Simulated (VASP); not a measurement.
# AlAs (m) (Imm2) in VASP: notebook

AlAs (m) is run at these levels: PBEsol; tasks: single point.

All numbers are computed with VASP 6.6.1; they aren't measurements. Logs are shortened: lines on timing, memory, paths and dates and some standing lists are left out, and cuts for length are marked.

## 1. The cell of the first run

Symmetry: Imm2, No. 44, orthorhombic system. The conventional cell has a = 4.005 Å, b = 4.022 Å, c = 5.663 Å, α = 90.00°, β = 90.00°, γ = 90.00°. Al (site symmetry mm2) has 4 As at 2.45 to 2.46 Å within 3.2 Å. Within 3.2 Å of As (site symmetry mm2) lie 4 Al at 2.45 to 2.46 Å.

## 2. Single point, PBEsol

File INCAR:

```
SYSTEM = AlAs
PREC     = Accurate       ! precision mode
ENCUT    = 500            ! plane-wave cutoff, eV
EDIFF    = 1E-6           ! SCF threshold, eV
ISMEAR   = 0              ! smearing method
SIGMA    = 0.1            ! smearing width, eV
LREAL    = .FALSE.        ! projectors in reciprocal space
LASPH    = .TRUE.         ! aspherical terms in the spheres
NELM     = 120            ! most SCF steps
ALGO     = Normal         ! electronic algorithm
ISIF     = 2              ! what is computed and relaxed
LWAVE    = .FALSE.        ! write WAVECAR
LCHARG   = .TRUE.         ! write CHGCAR
GGA      = PS             ! functional
LELF     = .TRUE.         ! ELF
LVHAR    = .TRUE.       
NBANDS   = 16             ! bands
GGA_COMPAT= .FALSE.
```

File KPOINTS:

```
Automatic mesh
0
G
  4 4 4
  0 0 0
```

File POSCAR:

```
AlAs
1.0
    4.0045550873      0.0000000000      0.0000000000
    0.0000000000      5.6632961158      0.0000000000
    0.0000000000      0.0000000000      4.0224854797
Al As
2 2
Direct
    0.0000000000      0.0000000000      0.0000000000
    0.5000000000      0.5000000000      0.5000000000
    0.0000000000      0.2500000000      0.5000000000
    0.5000000000      0.7500000000      0.0000000000
```

Potentials or basis: VASP PAW PBE potentials, release 64 (Al, As).

Launch:

```
$ cat potpaw_PBE.64/Al/POTCAR potpaw_PBE.64/As/POTCAR > POTCAR
$ mpirun -np 1 vasp_std > vasp.out
```

OUTCAR:

```text
SYSTEM = AlAs
   PREC = Accurate
   ENCUT = 500
   EDIFF = 1E-6
   ISMEAR = 0
   LREAL = .FALSE.
   LASPH = .TRUE.
   NELM = 120
   ISIF = 2
   GGA = PS

 ion  position               nearest neighbor table
   1  0.000  0.000  0.000-   4 2.45   4 2.45   3 2.46   3 2.46
   2  0.500  0.500  0.500-   3 2.45   3 2.45   4 2.46   4 2.46
   3  0.000  0.250  0.500-   2 2.45   2 2.45   1 2.46   1 2.46
   4  0.500  0.750  0.000-   1 2.45   1 2.45   2 2.46   2 2.46

  LATTYP: Found a simple orthorhombic cell.
 ALAT       =     4.0045550873
 B/A-ratio  =     1.0044774993
 C/A-ratio  =     1.4142135624

  Lattice vectors:

 A1 = (  -4.0045550873,   0.0000000000,   0.0000000000)
 A2 = (   0.0000000000,   0.0000000000,   4.0224854797)
 A3 = (   0.0000000000,   5.6632961158,   0.0000000000)

Analysis of symmetry for initial positions (statically):
=====================================================================
 Subroutine PRICEL returns following result:

  LATTYP: Found a body centered orthorhombic cell.
 ALAT       =     4.0045550873
 B/A-ratio  =     1.0044774993
 C/A-ratio  =     1.4142135624

  Lattice vectors:

 A1 = (   2.0022775436,   2.8316480579,   2.0112427399)
 A2 = (  -2.0022775436,   2.8316480579,  -2.0112427399)
 A3 = (  -2.0022775437,  -2.8316480579,   2.0112427399)

   2 primitive cells build up your supercell.

 Routine SETGRP: Setting up the symmetry group for a
 simple orthorhombic supercell.

 Subroutine GETGRP returns: Found  4 space group operations
 (whereof  4 operations were pure point group operations)
 out of a pool of  8 trial point group operations.

The static configuration has the point symmetry C_2v.

Analysis of symmetry for dynamics (positions and initial velocities):
=====================================================================
 Subroutine PRICEL returns following result:

  LATTYP: Found a body centered orthorhombic cell.
 ALAT       =     4.0045550873
 B/A-ratio  =     1.0044774993
 C/A-ratio  =     1.4142135624

  Lattice vectors:

 A1 = (   2.0022775436,   2.8316480579,   2.0112427399)
 A2 = (  -2.0022775436,   2.8316480579,  -2.0112427399)
 A3 = (  -2.0022775437,  -2.8316480579,   2.0112427399)

   2 primitive cells build up your supercell.

 Routine SETGRP: Setting up the symmetry group for a
 simple orthorhombic supercell.

 Subroutine GETGRP returns: Found  4 space group operations
 (whereof  4 operations were pure point group operations)
 out of a pool of  8 trial point group operations.

The dynamic configuration has the point symmetry C_2v.

 Subroutine INISYM returns: Found  4 space group operations
 (whereof  4 operations are pure point group operations),
 and found     2 'primitive' translations

----------------------------------------------------------------------------------------

                                     Primitive cell

  volume of cell :      45.6129

  direct lattice vectors                    reciprocal lattice vectors
     2.002277544  2.831648058  2.011242740     0.000000000  0.176575616  0.248602513
    -2.002277544  2.831648058 -2.011242740    -0.249715631  0.176575616 -0.000000000
    -2.002277544 -2.831648058  2.011242740    -0.249715631 -0.000000000  0.248602513

  length of vectors
     4.009045204  4.009045204  4.009045204     0.304929759  0.305837938  0.352365018

  position of ions in fractional coordinates (direct lattice)
     0.000000000  0.000000000  0.000000000
     0.750000000  0.250000000  0.500000000

  ion indices of the primitive-cell ions
   primitive index   ion index
                 1           1
                 2           3

----------------------------------------------------------------------------------------

 KPOINTS: Automatic mesh

Automatic generation of k-mesh.
 Grid dimensions read from file:
 generate k-points for:    4    4    4

 Generating k-lattice:

  Cartesian coordinates                     Fractional coordinates (reciprocal lattice)
     0.062428908  0.000000000  0.000000000     0.250000000  0.000000000  0.000000000
     0.000000000  0.044143904  0.000000000     0.000000000  0.250000000  0.000000000
     0.000000000  0.000000000  0.062150628     0.000000000  0.000000000  0.250000000

  Length of vectors
     0.062428908  0.044143904  0.062150628

  Shift w.r.t. Gamma in fractional coordinates (k-lattice)
     0.000000000  0.000000000  0.000000000

 Subroutine IBZKPT returns following result:
 ===========================================

 Found     27 irreducible k-points:

 Following reciprocal coordinates:
            Coordinates               Weight
  0.000000  0.000000  0.000000      1.000000
  0.250000  0.000000  0.000000      2.000000
  0.500000  0.000000  0.000000      1.000000
  0.000000  0.250000  0.000000      2.000000
  0.250000  0.250000  0.000000      4.000000
  0.500000  0.250000  0.000000      2.000000
[... 16 lines left out ...]
  0.250000  0.250000  0.500000      4.000000
  0.500000  0.250000  0.500000      2.000000
 [... further k-points ...]
   k-points           NKPTS =     27   k-points in BZ     NKDIM =     27   number of bands    NBANDS=     16
   number of dos      NEDOS =    301   number of ions     NIONS =      4
   total plane-waves  NPLWV =  37800
   dimension x,y,z NGX =    30 NGY =   42 NGZ =   30
   dimension x,y,z NGXF=    60 NGYF=   84 NGZF=   60
   ions per type =               2   2
   NGX,Y,Z   is equivalent  to a cutoff of  12.45, 12.33, 12.40 a.u.
   NGXF,Y,Z  is equivalent  to a cutoff of  24.91, 24.66, 24.80 a.u.
 SYSTEM =  AlAs
   PREC   = accura    normal or accurate (medium, high low for compatibility)
   ISTART =      0    job   : 0-new  1-cont  2-samecut
   ICHARG =      2    charge: 1-file 2-atom 10-const
   ISPIN  =      1    spin polarized calculation?
   LNONCOLLINEAR =      F non collinear calculations
   LSORBIT =      F    spin-orbit coupling
   LASPH  =      T    aspherical Exc in radial PAW
   ENCUT  =  500.0 eV  36.75 Ry    6.06 a.u.   7.30 10.33  7.33*2*pi/ulx,y,z
   NELM   =    120;   NELMIN=  2; NELMDL= -5     # of ELM steps
   EDIFF  = 0.1E-05   stopping-criterion for ELM
   LREAL  =      F    real-space projection
   EDIFFG = 0.1E-04   stopping-criterion for IOM
   NSW    =      0    number of steps for IOM
   IBRION =     -1    ionic relax: 0-MD 1-quasi-New 2-CG
   NFREE  =      0    steps in history (QN), initial steepest desc. (CG)
   ISIF   =      2    stress and relaxation
   ISYM   =      2    0-nonsym 1-usesym 2-fastsym
   POTIM  = 0.5000    time-step for ionic-motion
   TEBEG  =    0.0;   TEEND  =   0.0 temperature during run
   PSTRESS=    0.0 pullay stress
   NELECT =      16.0000    total number of electrons
   NUPDOWN=      -1.0000    fix difference up-down
   EMIN   =  10.00;   EMAX   =-10.00  energy-range for DOS
   EFERMI =   0.00;   METHOD = LEGACY
   ISMEAR =     0;   SIGMA  =   0.10  broadening in eV -4-tet -1-fermi 0-gaus
   EFERMI_NEDOS =   21; number of points for ismear=-14 and -15
   IALGO  =     38    algorithm
   IMIX   =      4    mixing-type and parameters
     AMIX     =   0.40;   BMIX     =  1.00
     AMIX_MAG =   1.60;   BMIX_MAG =  1.00
  volume/ion in A,a.u.               =      22.81       153.91
  Fermi-wavevector in a.u.,A,eV,Ry     =   0.916380  1.731707 11.425517  0.839752
  Thomas-Fermi vector in A             =   2.041229
   LORBIT       =      0    0 simple, 1 ext, 2 COOP (PROOUT), +10 PAW based schemes
   GGA     = PS    functional components
   LHFCALC =     F    Hartree Fock is set to
   AEXX    =    0.0000 exact exchange contribution
   IVDW    =     0    specifies the selected vdW correction
   LEPSILON=     F    determine dielectric tensor
   LRPA    =     F    only Hartree local field effects (RPA)
 non-spin polarized calculation
 Gauss-broadening in eV      SIGMA  =   0.10
  energy-cutoff  :      500.00
  volume of cell :       91.23
 maximum number of plane-waves:      2348
 NGX is ok and might be reduce to    30
   NGX = 15   NGY = 21   NGZ = 15

 number of electron      16.0000002 magnetization

 Free energy of the ion-electron system (eV)
  ---------------------------------------------------
  ext. energy  EPLUGINS =         0.00000000
  ---------------------------------------------------
  free energy    TOTEN  =       -20.04882138 eV

  energy without entropy =      -20.04882138  energy(sigma->0) =      -20.04882138

 E-fermi :   4.2627     XC(G=0):  -9.1677

 val. band max:        3.7726726352   @ k =   0.0000   0.0000   0.0000
 cond. band min:       5.0772978429   @ k =   0.0000   0.0000   0.0000
 fundamental gap:      1.3046252077
 Fermi energy:         4.2626899430

 k-point     1 :       0.0000    0.0000    0.0000
  band No.  band energies     occupation
      1      -8.0881      2.00000
      2      -6.1200      2.00000
      3      -1.6539      2.00000
      4       1.5597      2.00000
      5       1.6014      2.00000
      6       3.7561      2.00000
[... 8 lines left out ...]
     15      12.4378      0.00000
     16      12.7184      0.00000

 k-point     2 :       0.2500    0.0000    0.0000
  band No.  band energies     occupation
      1      -7.6891      2.00000
      2      -6.1470      2.00000
      3      -1.3978      2.00000
      4       0.3325      2.00000
      5       1.3024      2.00000
      6       1.9350      2.00000
[... 8 lines left out ...]
     15      11.1404      0.00000
     16      11.8504      0.00000

 k-point     3 :       0.5000    0.0000    0.0000
  band No.  band energies     occupation
      1      -6.7450      2.00000
      2      -6.7450      2.00000
      3      -0.7918      2.00000
      4      -0.7918      2.00000
      5       0.8897      2.00000
      6       0.8897      2.00000
[... 8 lines left out ...]
     15       9.9962      0.00000
     16       9.9962      0.00000
[... 362 lines left out ...]
 k-point    23 :       0.2500    0.2500    0.5000
  band No.  band energies     occupation
      1      -6.4481      2.00000
      2      -6.4481      2.00000
      3      -1.2809      2.00000
      4      -1.2809      2.00000
      5       1.0158      2.00000
      6       1.0158      2.00000
[... 8 lines left out ...]
     15      10.6498      0.00000
     16      10.6498      0.00000

 k-point    24 :       0.5000    0.2500    0.5000
  band No.  band energies     occupation
      1      -6.1106      2.00000
      2      -6.1106      2.00000
      3      -1.5163      2.00000
      4      -1.5163      2.00000
      5       1.0623      2.00000
      6       1.0623      2.00000
[... 8 lines left out ...]
     15      12.5499      0.00000
     16      12.5499      0.00000

 [... further k-points ...]
[... 5 lines left out ...]
  --------------------------------------------------------------------------------------
  -------------------------------------------------------------------------------------
  Total        0.6151524     -0.0161682      0.2201069      0.0000000      0.0000000      0.0000000
  in kB       10.8037689     -0.2839575      3.8656831      0.0000000      0.0000000      0.0000000
  external PRESSURE =       4.7951649 kB  Pullay stress =       0.0000000 kB

 VOLUME and BASIS-vectors are now :
 -----------------------------------------------------------------------------
  energy-cutoff  :      500.00
  volume of cell :       91.23
      direct lattice vectors                 reciprocal lattice vectors
     4.004555087  0.000000000  0.000000000     0.249715631  0.000000000  0.000000000
     0.000000000  5.663296116  0.000000000     0.000000000  0.176575616  0.000000000
     0.000000000  0.000000000  4.022485480     0.000000000  0.000000000  0.248602513

 POSITION                                       TOTAL-FORCE (eV/Angst)
 -----------------------------------------------------------------------------------
      0.00000      0.00000      0.00000         0.000000      0.035429     -0.000000
      2.00228      2.83165      2.01124        -0.000000      0.035429     -0.000000
      0.00000      1.41582      2.01124         0.000000     -0.035429      0.000000
      2.00228      4.24747      0.00000         0.000000     -0.035429      0.000000
 -----------------------------------------------------------------------------------
    total drift:                                0.000000     -0.000042      0.000000

  FREE ENERGIE OF THE ION-ELECTRON SYSTEM (eV)
  ---------------------------------------------------
  free  energy   TOTEN  =       -20.0488213758 eV

  energy  without entropy=      -20.0488213758  energy(sigma->0) =      -20.04882138
```

It took 33 s on 1 thread of Intel Xeon 6975P-C, shared host; peak memory 0.2 GiB.

What came out:

```yaml
Free_energy: -20.0488 eV
Pressure: 0.5 GPa
Largest_force: 0.035 eV/Å
Band_gap_on_the_k_mesh: 1.30 eV
```

Forces in eV/Å, atoms in the order of the input:
```
Al   0.000  0.035  0.000
Al   0.000  0.035  0.000
As   0.000 -0.035  0.000
As   0.000 -0.035  0.000
```

Caveat: the PAW data sets were made with another functional, which shifts forces and pressure a little.

## 3. Single point, PBEsol

File INCAR:

```
SYSTEM = AlAs
  PREC = Accurate
  ENCUT = 500
  EDIFF = 1E-6
  ISMEAR = 0
  SIGMA = 0.02
  LREAL = .FALSE.
  LASPH = .TRUE.
  NELM = 120
  ALGO = Normal
  ISIF = 2
  LWAVE = .FALSE.
  LCHARG = .FALSE.
  GGA = PS
  NBANDS = 16
  GGA_COMPAT = .FALSE.
```

File KPOINTS:

```
Automatic mesh
0
G
  8 6 8
  0 0 0
```

File POSCAR:

```
AlAs
1.0
    4.0045550873      0.0000000000      0.0000000000
    0.0000000000      5.6632961158      0.0000000000
    0.0000000000      0.0000000000      4.0180828322
Al As
2 2
Direct
    0.0000000000      0.0002612513      0.0000000000
    0.5000000000      0.5002612513      0.5000000000
    0.0000000000      0.2497387487      0.5000000000
    0.5000000000      0.7497387487      0.0000000000
```

Potentials or basis: VASP PAW PBE potentials, release 64 (Al, As).

Launch:

```
$ cat potpaw_PBE.64/Al/POTCAR potpaw_PBE.64/As/POTCAR > POTCAR
$ mpirun -np 1 vasp_std > vasp.out
```

It took 2 min on 1 thread of Intel Xeon 6975P-C, shared host; peak memory 0.26 GiB.

It converged, with:

```
Free energy            : -20.1310 eV
Pressure               : 0.5 GPa
Band gap on the k mesh : 1.31 eV
```

Stress tensor (GPa, compression positive):
```
0.62 0.00 0.00
0.00 0.51 0.00
0.00 0.00 0.27
```

Levels at points of the mesh, in eV from the valence-band top:
```
           k point  band 6  band 7  band 8  band 9  band 10  band 11
(0.00, 0.00, 0.00)   -0.03   -0.01    0.00    1.31     1.93     2.20
(0.50, 0.00, 0.00)   -2.89   -0.93   -0.93    3.29     3.29     5.64
(0.00, 0.50, 0.00)   -1.38   -1.34   -1.34    2.49     2.49     3.68
(0.50, 0.50, 0.00)   -0.85   -0.83   -0.83    2.04     2.04     4.59
(0.00, 0.00, 0.50)   -2.90   -0.90   -0.90    3.33     3.33     5.67
(0.50, 0.00, 0.50)   -2.18   -2.18   -2.18    1.32     1.32     2.21
(0.00, 0.50, 0.50)   -0.83   -0.82   -0.82    2.07     2.07     4.62
(0.50, 0.50, 0.50)   -3.21   -2.86   -2.86    4.23     4.23     5.60
```

Caveat: the PAW data sets were made with another functional, which shifts forces and pressure a little.

## 4. Single point, PBEsol

File INCAR:

```
SYSTEM = AlAs
PREC     = Accurate       ! precision mode
ENCUT    = 500            ! plane-wave cutoff, eV
EDIFF    = 1E-6           ! SCF threshold, eV
ISMEAR   = 0              ! smearing method
SIGMA    = 0.02           ! smearing width, eV
LREAL    = .FALSE.        ! projectors in reciprocal space
LASPH    = .TRUE.         ! aspherical terms in the spheres
NELM     = 120            ! most SCF steps
ALGO     = Normal         ! electronic algorithm
ISIF     = 2              ! what is computed and relaxed
LWAVE    = .FALSE.        ! write WAVECAR
LCHARG   = .FALSE.        ! write CHGCAR
GGA      = PS             ! functional
NBANDS   = 16             ! bands
GGA_COMPAT= .FALSE.
```

KPOINTS is that of step 3.

File POSCAR:

```
AlAs
1.0
    4.0045550873      0.0000000000      0.0000000000
    0.0000000000      5.6632961158      0.0000000000
    0.0000000000      0.0000000000      4.0224854797
Al As
2 2
Direct
    0.0000000000      0.0000000000      0.0000000000
    0.5000000000      0.5000000000      0.5000000000
    0.0000000000      0.2500000000      0.5000000000
    0.5000000000      0.7500000000      0.0000000000
```

Launch:

```
$ cat potpaw_PBE.64/Al/POTCAR potpaw_PBE.64/As/POTCAR > POTCAR
$ mpirun -np 1 vasp_std > vasp.out
```

Run time: 2.1 min. Hardware: 1 thread of Intel Xeon 6975P-C, shared host; peak memory 0.27 GiB.

The run converged. Its results:

* Free energy: -20.1310 eV
* Pressure: 0.4 GPa
* Largest force: 0.036 eV/Å
* Band gap on the k mesh: 1.31 eV

Forces on the atoms (eV/Å):
```
Al   0.000  0.036  0.000
Al   0.000  0.036  0.000
As   0.000 -0.036  0.000
As   0.000 -0.036  0.000
```

Stress tensor (GPa, compression positive):
```
0.70 0.00 0.00
0.00 0.45 0.00
0.00 0.00 0.01
```

Levels at points of the mesh, in eV from the valence-band top:
| k point | band 4 | band 5 | band 6 | band 7 | band 8 | band 9 | band 10 | band 11 | band 12 | band 13 |
| --- | --- | --- | --- | --- | --- | --- | --- | --- | --- | --- |
| (0.00, 0.00, 0.00) | -2.21 | -2.17 | -0.02 | 0.00 | 0.00 | 1.31 | 1.93 | 2.20 | 4.22 | 4.25 |
| (0.50, 0.00, 0.00) | -4.56 | -2.88 | -2.88 | -0.92 | -0.92 | 3.29 | 3.29 | 5.63 | 5.63 | 5.83 |
| (0.00, 0.50, 0.00) | -3.22 | -1.38 | -1.38 | -1.34 | -1.34 | 2.49 | 2.49 | 3.68 | 3.68 | 6.77 |
| (0.50, 0.50, 0.00) | -5.58 | -0.85 | -0.85 | -0.83 | -0.83 | 2.04 | 2.04 | 4.59 | 4.59 | 4.64 |
| (0.00, 0.00, 0.50) | -4.55 | -2.89 | -2.89 | -0.90 | -0.90 | 3.32 | 3.32 | 5.68 | 5.68 | 5.87 |
| (0.50, 0.00, 0.50) | -5.43 | -2.18 | -2.18 | -2.17 | -2.17 | 1.33 | 1.33 | 2.22 | 2.22 | 10.21 |
| (0.00, 0.50, 0.50) | -5.58 | -0.83 | -0.83 | -0.81 | -0.81 | 2.07 | 2.07 | 4.62 | 4.62 | 4.64 |
| (0.50, 0.50, 0.50) | -5.08 | -3.20 | -3.20 | -2.85 | -2.85 | 4.24 | 4.24 | 5.60 | 5.60 | 5.64 |

Caveat: the PAW data sets were made with another functional, which shifts forces and pressure a little.

## 5. Overview

| cell | k mesh | smearing | gap on the mesh (eV) | pressure (GPa) | largest force (eV/Å) |
| --- | --- | --- | --- | --- | --- |
| a = 4.005, b = 5.663, c = 4.022 Å, 4 atoms | 4 × 4 × 4 | gaussian 0.1 eV | 1.30 | 0.5 | 0.04 |
| a = 4.005, b = 5.663, c = 4.018 Å, 4 atoms | 8 × 6 × 8 | gaussian 0.02 eV | 1.31 | 0.5 | - |
| a = 4.005, b = 5.663, c = 4.022 Å, 4 atoms | 8 × 6 × 8 | gaussian 0.02 eV | 1.31 | 0.4 | 0.04 |

Alike in all rows: task single point; level PBEsol; potentials or basis VASP PAW PBE potentials, release 64 (Al, As); no spin polarisation; cutoff (eV) 500.

Caveats: the PAW data sets were made with another functional, which shifts forces and pressure a little.

Absolute energies hang on the potentials; compare differences alone.
